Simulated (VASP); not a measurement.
# Lu (P6_3/mmc) in VASP: a series of runs, part 2 of 2

VASP 6.6.1. Earlier steps stand in the parts before.

### Step 4. Relaxation of cell and atoms, RPBE

This run uses another cell than the first one, of 29.50 Å³/atom.

Input file INCAR:

```
ALGO     = Normal         # electronic algorithm
EDIFF    = 1E-7           # SCF threshold, eV
EDIFFG   = -0.01          # ionic threshold
ENCUT    = 600            # plane-wave cutoff, eV
GGA      = RP             # functional
GGA_COMPAT= False        
IBRION   = 2              # ionic algorithm
ISIF     = 3              # what is computed and relaxed
ISMEAR   = -1             # smearing method
LASPH    = True           # aspherical terms in the spheres
LCHARG   = False          # write CHGCAR
LREAL    = False          # projectors in reciprocal space
LWAVE    = False          # write WAVECAR
NELM     = 120            # most SCF steps
NELMIN   = 4            
NSW      = 80             # ionic steps
PREC     = Accurate       # precision mode
SIGMA    = 0.1            # smearing width, eV
```

Input file KPOINTS:

```
k-points
0
Gamma
  10 10 3
```

Input file POSCAR:

```
Lu
1.0
    3.4681188152      0.0000000000      0.0000000000
   -1.7340594076      3.0034789973      0.0000000000
    0.0000000000      0.0000000000     11.3268760505
Lu
4
Direct
    0.0000000000      0.0000000000      0.0000000000
    0.0000000000      0.0000000000      0.5000000000
    0.3333333333      0.6666666667      0.2500000000
    0.6666666667      0.3333333333      0.7500000000
```

Potentials or basis: VASP PAW PBE potentials, release 64 (Lu).

Run with:

```sh
$ cat potpaw_PBE.64/Lu/POTCAR > POTCAR
$ mpirun -np 1 vasp_std > vasp.out
```

OUTCAR:

```text
EDIFF = 1E-7
   EDIFFG = -0.01
   ENCUT = 600
   GGA = RP
   IBRION = 2
   ISIF = 3
   ISMEAR = -1
   LASPH = True
   LREAL = False
   NELM = 120
   NELMIN = 4
   NSW = 80
   PREC = Accurate

 ion  position               nearest neighbor table
   1  0.000  0.000  0.000-   3 3.47   4 3.47   3 3.47   4 3.47   4 3.47   3 3.47
   2  0.000  0.000  0.500-   3 3.47   4 3.47   3 3.47   4 3.47   4 3.47   3 3.47
   3  0.333  0.667  0.250-   1 3.47   2 3.47   1 3.47   2 3.47   1 3.47   2 3.47
   4  0.667  0.333  0.750-   1 3.47   2 3.47   1 3.47   2 3.47   1 3.47   2 3.47

  LATTYP: Found a hexagonal cell.
 ALAT       =     3.4681188152
 C/A-ratio  =     3.2660000000

  Lattice vectors:

 A1 = (   3.4681188152,   0.0000000000,   0.0000000000)
 A2 = (  -1.7340594076,   3.0034789973,   0.0000000000)
 A3 = (   0.0000000000,   0.0000000000,  11.3268760505)

Analysis of symmetry for initial positions (statically):
=====================================================================
 Subroutine PRICEL returns:
 Original cell was already a primitive cell.

 Routine SETGRP: Setting up the symmetry group for a
 hexagonal supercell.

 Subroutine GETGRP returns: Found 24 space group operations
 (whereof 12 operations were pure point group operations)
 out of a pool of 24 trial point group operations.

The static configuration has the point symmetry D_3d.
 The point group associated with its full space group is D_6h.

Analysis of symmetry for dynamics (positions and initial velocities):
=====================================================================
 Subroutine PRICEL returns:
 Original cell was already a primitive cell.

 Routine SETGRP: Setting up the symmetry group for a
 hexagonal supercell.

 Subroutine GETGRP returns: Found 24 space group operations
 (whereof 12 operations were pure point group operations)
 out of a pool of 24 trial point group operations.

The dynamic configuration has the point symmetry D_3d.
 The point group associated with its full space group is D_6h.

 Subroutine INISYM returns: Found 24 space group operations
 (whereof 12 operations are pure point group operations),
 and found     1 'primitive' translations

----------------------------------------------------------------------------------------

                                     Primitive cell

  volume of cell :     117.9855

  direct lattice vectors                    reciprocal lattice vectors
     3.468118815  0.000000000  0.000000000     0.288340756  0.166473613  0.000000000
    -1.734059408  3.003478997  0.000000000     0.000000000  0.332947226  0.000000000
     0.000000000  0.000000000 11.326876050     0.000000000  0.000000000  0.088285596

  length of vectors
     3.468118815  3.468118815 11.326876050     0.332947226  0.332947226  0.088285596

  position of ions in fractional coordinates (direct lattice)
     0.000000000  0.000000000  0.000000000
     0.000000000  0.000000000  0.500000000
     0.333333333  0.666666667  0.250000000
     0.666666667  0.333333333  0.750000000

  ion indices of the primitive-cell ions
   primitive index   ion index
                 1           1
                 2           2
                 3           3
                 4           4

----------------------------------------------------------------------------------------

[... 31 lines left out ...]
  0.500000  0.000000  0.000000      3.000000
[... 16 lines left out ...]
  0.300000  0.100000  0.333333     24.000000
  0.400000  0.100000  0.333333     24.000000
 [... further k-points ...]
   k-points           NKPTS =     28   k-points in BZ     NKDIM =     28   number of bands    NBANDS=     60
   number of dos      NEDOS =    301   number of ions     NIONS =      4
   total plane-waves  NPLWV =  70560
   dimension x,y,z NGX =    28 NGY =   28 NGZ =   90
   dimension x,y,z NGXF=    56 NGYF=   56 NGZF=  180
   ions per type =               4
   NGX,Y,Z   is equivalent  to a cutoff of  13.42, 13.42, 13.21 a.u.
   NGXF,Y,Z  is equivalent  to a cutoff of  26.84, 26.84, 26.42 a.u.
 SYSTEM =  unknown system
   PREC   = accura    normal or accurate (medium, high low for compatibility)
   ISTART =      0    job   : 0-new  1-cont  2-samecut
   ICHARG =      2    charge: 1-file 2-atom 10-const
   ISPIN  =      1    spin polarized calculation?
   LNONCOLLINEAR =      F non collinear calculations
   LSORBIT =      F    spin-orbit coupling
   LASPH  =      T    aspherical Exc in radial PAW
   ENCUT  =  600.0 eV  44.10 Ry    6.64 a.u.   6.93  6.93 22.62*2*pi/ulx,y,z
   NELM   =    120;   NELMIN=  4; NELMDL= -5     # of ELM steps
   EDIFF  = 0.1E-06   stopping-criterion for ELM
   LREAL  =      F    real-space projection
   EDIFFG = -.1E-01   stopping-criterion for IOM
   NSW    =     80    number of steps for IOM
   IBRION =      2    ionic relax: 0-MD 1-quasi-New 2-CG
   NFREE  =      1    steps in history (QN), initial steepest desc. (CG)
   ISIF   =      3    stress and relaxation
   ISYM   =      2    0-nonsym 1-usesym 2-fastsym
   POTIM  = 0.5000    time-step for ionic-motion
   TEBEG  =    0.0;   TEEND  =   0.0 temperature during run
   PSTRESS=    0.0 pullay stress
   NELECT =     100.0000    total number of electrons
   NUPDOWN=      -1.0000    fix difference up-down
   EMIN   =  10.00;   EMAX   =-10.00  energy-range for DOS
   EFERMI =   0.00;   METHOD = LEGACY
   ISMEAR =    -1;   SIGMA  =   0.10  broadening in eV -4-tet -1-fermi 0-gaus
   EFERMI_NEDOS =   21; number of points for ismear=-14 and -15
   IALGO  =     38    algorithm
   IMIX   =      4    mixing-type and parameters
     AMIX     =   0.40;   BMIX     =  1.00
     AMIX_MAG =   1.60;   BMIX_MAG =  1.00
  volume/ion in A,a.u.               =      29.50       199.05
  Fermi-wavevector in a.u.,A,eV,Ry     =   1.549287  2.927728 32.657938  2.400291
  Thomas-Fermi vector in A             =   2.654116
   LORBIT       =      0    0 simple, 1 ext, 2 COOP (PROOUT), +10 PAW based schemes
   GGA     = RP    functional components
   LHFCALC =     F    Hartree Fock is set to
   AEXX    =    0.0000 exact exchange contribution
   IVDW    =     0    specifies the selected vdW correction
   LEPSILON=     F    determine dielectric tensor
   LRPA    =     F    only Hartree local field effects (RPA)
 conjugate gradient relaxation of ions
 non-spin polarized calculation
  energy-cutoff  :      600.00
  volume of cell :      117.99
 maximum number of plane-waves:      3952
 NGX is ok and might be reduce to    28

--------------------------------------- Ionic step        1  -------------------------------------------

 number of electron     100.0000000 magnetization

 number of electron      99.9999996 magnetization

 Free energy of the ion-electron system (eV)
  ---------------------------------------------------
  ext. energy  EPLUGINS =         0.00000000
  ---------------------------------------------------
  free energy    TOTEN  =       -16.75054621 eV

  energy without entropy =      -16.53720782  energy(sigma->0) =      -16.64387701

------------------------ aborting loop because EDIFF is reached ----------------------------------------

  FORCE on cell =-STRESS in cart. coord.  units (eV):
  Direction    XX          YY          ZZ          XY          YZ          ZX
  --------------------------------------------------------------------------------------
  -------------------------------------------------------------------------------------
  Total        1.4974395      1.4974395      0.6119014      0.0000000      0.0000000      0.0000000
  in kB       20.3343905     20.3343905      8.3092791      0.0000000      0.0000000      0.0000000
  external PRESSURE =      16.3260200 kB  Pullay stress =       0.0000000 kB
[... 215 lines left out ...]
--------------------------------------- Ionic step        7  -------------------------------------------

 number of electron     100.0000019 magnetization

 Free energy of the ion-electron system (eV)
  ---------------------------------------------------
  ext. energy  EPLUGINS =         0.00000000
  ---------------------------------------------------
  free energy    TOTEN  =       -16.77898551 eV

  energy without entropy =      -16.55414586  energy(sigma->0) =      -16.66656569

 E-fermi :   2.1583     XC(G=0): -10.2749

 val. band max:        2.1537582473   @ k =   0.4000  -0.0000   0.3333
 cond. band min:       2.1640603503   @ k =   0.4000  -0.0000   0.0000
 fundamental gap:      0.0103021030
 Fermi energy:         2.1583467886

 k-point     1 :       0.0000    0.0000    0.0000
  band No.  band energies     occupation
      1     -54.2197      2.00000
      2     -54.2111      2.00000
      3     -54.2017      2.00000
      4     -54.1932      2.00000
      5     -25.0810      2.00000
      6     -24.8834      2.00000
[... 1501 lines left out ...]
     59       6.2359      0.00000
     60       7.0290      0.00000

 [... further k-points ...]
[... 5 lines left out ...]
  --------------------------------------------------------------------------------------
  -------------------------------------------------------------------------------------
  Total       -0.0380722     -0.0380722     -0.0024005     -0.0000000     -0.0000000     -0.0000000
  in kB       -0.4969990     -0.4969990     -0.0313358     -0.0000000     -0.0000000     -0.0000000
  external PRESSURE =      -0.3417779 kB  Pullay stress =       0.0000000 kB
[... 19 lines left out ...]
  FREE ENERGIE OF THE ION-ELECTRON SYSTEM (eV)
  ---------------------------------------------------
  free  energy   TOTEN  =       -16.7789855122 eV

  energy  without entropy=      -16.5541458584  energy(sigma->0) =      -16.66656569

 reached required accuracy - stopping structural energy minimisation
```

Wall time 52 min (1 thread of Oxide Virtual Turin-like, shared host); peak memory 0.34 GiB.

What came out:

```yaml
Free_energy: -16.7790 eV
Relaxed_volume: 30.68 Å³/atom
Relaxed_cell: a = 3.537 Å, b = 3.537 Å, c = 11.326 Å, α = 90.00°, β = 90.00°, γ = 120.00°
Space_group_after_relaxing_to_0.1_Å: P6_3/mmc (No. 194)
Energy_gained_by_relaxing: 7.1 meV/atom
Ionic_steps: 7
Pressure_after_relaxing: 0.0 GPa
Band_gap_on_the_k_mesh: zero (bands 50 and 51 overlap by 1.39 eV)
```

Step by step:
```tsv
step	energy change (eV)	largest force (eV/Å)	pressure (GPa)	volume (Å³)
1	0.0000	0.0000	1.63	117.99
2	-0.0270	0.0000	-0.17	123.19
3	-0.0271	0.0000	-0.06	122.92
4	-0.0271	0.0000	-0.12	123.02
5	-0.0282	0.0000	-0.14	122.87
6	-0.0284	0.0000	-0.11	122.70
7	-0.0284	0.0000	-0.03	122.73
```

Final structure:
```yaml
crystal:
  lattice:
    - [3.53734, 0.00000, 0.00000]
    - [-1.76867, 3.06343, 0.00000]
    - [0.00000, 0.00000, 11.32602]
  atoms:
    - { symbol: Lu, position: [0.00000, 0.00000, 0.00000] }
    - { symbol: Lu, position: [0.00000, 0.00000, 0.50000] }
    - { symbol: Lu, position: [0.33333, 0.66667, 0.25000] }
    - { symbol: Lu, position: [0.66667, 0.33333, 0.75000] }
```

Levels at points of the mesh, in eV from the Fermi level:
| k point | band 46 | band 47 | band 48 | band 49 | band 50 | band 51 | band 52 | band 53 | band 54 | band 55 |
| --- | --- | --- | --- | --- | --- | --- | --- | --- | --- | --- |
| (0.00, 0.00, 0.00) | -4.38 | -4.37 | -2.39 | 0.30 | 1.03 | 1.09 | 2.03 | 2.03 | 2.10 | 2.10 |
| (0.50, 0.00, 0.00) | -2.06 | -1.65 | -1.52 | -0.53 | -0.37 | -0.36 | 0.19 | 1.05 | 1.21 | 1.57 |

Caveat: the PAW data sets were made with another functional, which shifts forces and pressure a little; spin-orbit coupling is left out, which moves the levels of the heavy elements.

### Step 5. Single point, RPBE (30.56 Å³/atom)

This run uses another cell than the first one, of 30.56 Å³/atom.

Input file INCAR:

```
SYSTEM = Lu
  PREC = Accurate
  ENCUT = 600
  EDIFF = 1E-6
  ISMEAR = -1
  SIGMA = 0.1
  LREAL = .False.
  LASPH = .True.
  NELM = 120
  ALGO = Normal
  ISIF = 2
  LWAVE = .False.
  LCHARG = .False.
  GGA = RP
  NBANDS = 58
  GGA_COMPAT = .False.
```

Input file KPOINTS:

```
Automatic mesh
0
Gamma
  12 12 4
  0 0 0
```

Input file POSCAR:

```
Lu
1.0
    3.5317173097      0.0000000000      0.0000000000
   -1.7658586548      3.0585569092      0.0000000000
    0.0000000000      0.0000000000     11.3168802010
Lu
4
Direct
    0.0000000000      0.0000000000      0.0000000000
    0.0000000000      0.0000000000      0.5000000000
    0.3333333333      0.6666666667      0.2500000000
    0.6666666667      0.3333333333      0.7500000000
```

Potentials or basis: VASP PAW PBE potentials, release 64 (Lu).

Run with:

```sh
$ cat potpaw_PBE.64/Lu/POTCAR > POTCAR
$ mpirun -np 1 vasp_std > vasp.out
```

OUTCAR:

```text
SYSTEM = Lu
   PREC = Accurate
   ENCUT = 600
   EDIFF = 1E-6
   ISMEAR = -1
   LREAL = .False.
   LASPH = .True.
   NELM = 120
   ISIF = 2
   GGA = RP

 ion  position               nearest neighbor table
   1  0.000  0.000  0.000-   3 3.49   4 3.49   3 3.49   4 3.49   4 3.49   3 3.49
   2  0.000  0.000  0.500-   3 3.49   4 3.49   3 3.49   4 3.49   4 3.49   3 3.49
   3  0.333  0.667  0.250-   1 3.49   2 3.49   1 3.49   2 3.49   1 3.49   2 3.49
   4  0.667  0.333  0.750-   1 3.49   2 3.49   1 3.49   2 3.49   1 3.49   2 3.49

  LATTYP: Found a hexagonal cell.
 ALAT       =     3.5317173097
 C/A-ratio  =     3.2043561839

  Lattice vectors:

 A1 = (   3.5317173097,   0.0000000000,   0.0000000000)
 A2 = (  -1.7658586548,   3.0585569092,   0.0000000000)
 A3 = (   0.0000000000,   0.0000000000,  11.3168802010)

Analysis of symmetry for initial positions (statically):
=====================================================================
 Subroutine PRICEL returns:
 Original cell was already a primitive cell.

 Routine SETGRP: Setting up the symmetry group for a
 hexagonal supercell.

 Subroutine GETGRP returns: Found 24 space group operations
 (whereof 12 operations were pure point group operations)
 out of a pool of 24 trial point group operations.

The static configuration has the point symmetry D_3d.
 The point group associated with its full space group is D_6h.

Analysis of symmetry for dynamics (positions and initial velocities):
=====================================================================
 Subroutine PRICEL returns:
 Original cell was already a primitive cell.

 Routine SETGRP: Setting up the symmetry group for a
 hexagonal supercell.

 Subroutine GETGRP returns: Found 24 space group operations
 (whereof 12 operations were pure point group operations)
 out of a pool of 24 trial point group operations.

The dynamic configuration has the point symmetry D_3d.
[... 114 lines left out ...]
   PSTRESS=    0.0 pullay stress
   NELECT =     100.0000    total number of electrons
   NUPDOWN=      -1.0000    fix difference up-down
   EMIN   =  10.00;   EMAX   =-10.00  energy-range for DOS
   EFERMI =   0.00;   METHOD = LEGACY
   ISMEAR =    -1;   SIGMA  =   0.10  broadening in eV -4-tet -1-fermi 0-gaus
   EFERMI_NEDOS =   21; number of points for ismear=-14 and -15
   IALGO  =     38    algorithm
   IMIX   =      4    mixing-type and parameters
     AMIX     =   0.40;   BMIX     =  1.00
     AMIX_MAG =   1.60;   BMIX_MAG =  1.00
  volume/ion in A,a.u.               =      30.56       206.24
  Fermi-wavevector in a.u.,A,eV,Ry     =   1.531082  2.893325 31.894938  2.344212
  Thomas-Fermi vector in A             =   2.638476
   LORBIT       =      0    0 simple, 1 ext, 2 COOP (PROOUT), +10 PAW based schemes
   GGA     = RP    functional components
   LHFCALC =     F    Hartree Fock is set to
   AEXX    =    0.0000 exact exchange contribution
   IVDW    =     0    specifies the selected vdW correction
   LEPSILON=     F    determine dielectric tensor
   LRPA    =     F    only Hartree local field effects (RPA)
 non-spin polarized calculation
  energy-cutoff  :      600.00
  volume of cell :      122.24
 maximum number of plane-waves:      4101
   NGX = 15   NGY = 15   NGZ = 45

 number of electron     100.0000017 magnetization

 Free energy of the ion-electron system (eV)
  ---------------------------------------------------
  ext. energy  EPLUGINS =         0.00000000
  ---------------------------------------------------
  free energy    TOTEN  =       -16.78074896 eV

  energy without entropy =      -16.55932917  energy(sigma->0) =      -16.67003906

 E-fermi :   2.1763     XC(G=0): -10.2933

 val. band max:        2.1439700487   @ k =   0.3333   0.2500   0.2500
 cond. band min:       2.1764907116   @ k =   0.3333   0.1667   0.2500
 fundamental gap:      0.0325206629
 Fermi energy:         2.1763060252

 k-point     1 :       0.0000    0.0000    0.0000
  band No.  band energies     occupation
      1     -54.1943      2.00000
      2     -54.1854      2.00000
      3     -54.1766      2.00000
      4     -54.1676      2.00000
      5     -25.0595      2.00000
      6     -24.8593      2.00000
[... 1453 lines left out ...]
     57       4.4828      0.00000
     58       5.0294      0.00000

 [... further k-points ...]
[... 5 lines left out ...]
  --------------------------------------------------------------------------------------
  -------------------------------------------------------------------------------------
  Total        0.0963802      0.0963802      0.1132195      0.0000000     -0.0000000      0.0000000
  in kB        1.2631909      1.2631909      1.4838931      0.0000000     -0.0000000      0.0000000
  external PRESSURE =       1.3367583 kB  Pullay stress =       0.0000000 kB

 VOLUME and BASIS-vectors are now :
 -----------------------------------------------------------------------------
  energy-cutoff  :      600.00
  volume of cell :      122.24
      direct lattice vectors                 reciprocal lattice vectors
     3.531717310  0.000000000  0.000000000     0.283148370  0.163475788  0.000000000
    -1.765858655  3.058556909  0.000000000     0.000000000  0.326951575  0.000000000
     0.000000000  0.000000000 11.316880201     0.000000000  0.000000000  0.088363576

 POSITION                                       TOTAL-FORCE (eV/Angst)
 -----------------------------------------------------------------------------------
      0.00000      0.00000      0.00000         0.000000      0.000000      0.000000
      0.00000      0.00000      5.65844         0.000000      0.000000      0.000000
     -0.00000      2.03904      2.82922        -0.000000     -0.000000     -0.000000
      1.76586      1.01952      8.48766        -0.000000      0.000000     -0.000000
 -----------------------------------------------------------------------------------
    total drift:                                0.000000     -0.000000      0.000000

  FREE ENERGIE OF THE ION-ELECTRON SYSTEM (eV)
  ---------------------------------------------------
  free  energy   TOTEN  =       -16.7807489611 eV

  energy  without entropy=      -16.5593291654  energy(sigma->0) =      -16.67003906
```

Wall time 6.5 min (1 thread of Oxide Virtual Turin-like, shared host); peak memory 0.45 GiB.

What came out:

```yaml
Free_energy: -16.7807 eV
Pressure: 0.1 GPa
Band_gap_on_the_k_mesh: zero (bands 50 and 51 overlap by 1.49 eV)
```

Levels at points of the mesh, in eV from the Fermi level:
| k point | band 47 | band 48 | band 49 | band 50 | band 51 | band 52 | band 53 | band 54 |
| --- | --- | --- | --- | --- | --- | --- | --- | --- |
| (0.00, 0.00, 0.00) | -4.38 | -2.40 | 0.30 | 1.03 | 1.08 | 2.03 | 2.03 | 2.10 |
| (0.50, 0.00, 0.00) | -1.66 | -1.53 | -0.54 | -0.38 | -0.37 | 0.19 | 1.04 | 1.22 |
| (0.00, 0.00, 0.50) | -3.04 | -3.04 | 0.43 | 0.43 | 1.94 | 1.94 | 2.17 | 2.17 |
| (0.50, 0.00, 0.50) | -1.68 | -1.68 | -0.48 | -0.48 | -0.06 | -0.06 | 1.28 | 1.28 |

Caveat: the PAW data sets were made with another functional, which shifts forces and pressure a little; spin-orbit coupling is left out, which moves the levels of the heavy elements.

### Step 6. Overview

| task | cell | k mesh | gap on the mesh (eV) | pressure (GPa) |
| --- | --- | --- | --- | --- |
| single point | a = 3.623, b = 3.623, c = 11.611 Å, angles 90.0, 90.0, 120.0°, 4 atoms | 12 × 12 × 4 | none | -2.8 |
| single point | a = 3.484, b = 3.484, c = 11.164 Å, angles 90.0, 90.0, 120.0°, 4 atoms | 12 × 12 × 4 | none | 1.9 |
| relaxation of cell and atoms | relaxed from a = 3.468, b = 3.468, c = 11.327 Å, angles 90.0, 90.0, 120.0°, 4 atoms | 10 × 10 × 3 | none | 0.0 |
| single point | a = 3.532, b = 3.532, c = 11.317 Å, angles 90.0, 90.0, 120.0°, 4 atoms | 12 × 12 × 4 | none | 0.1 |

Alike in all rows: level RPBE; potentials or basis VASP PAW PBE potentials, release 64 (Lu); no spin polarisation; cutoff (eV) 600; smearing fermi-dirac 0.1 eV.

Caveats: the PAW data sets were made with another functional, which shifts forces and pressure a little; spin-orbit coupling is left out, which moves the levels of the heavy elements.

Absolute energies hang on the potentials; compare differences alone.

The gap in the log of VASP goes by the Fermi energy; the results here count the filled bands.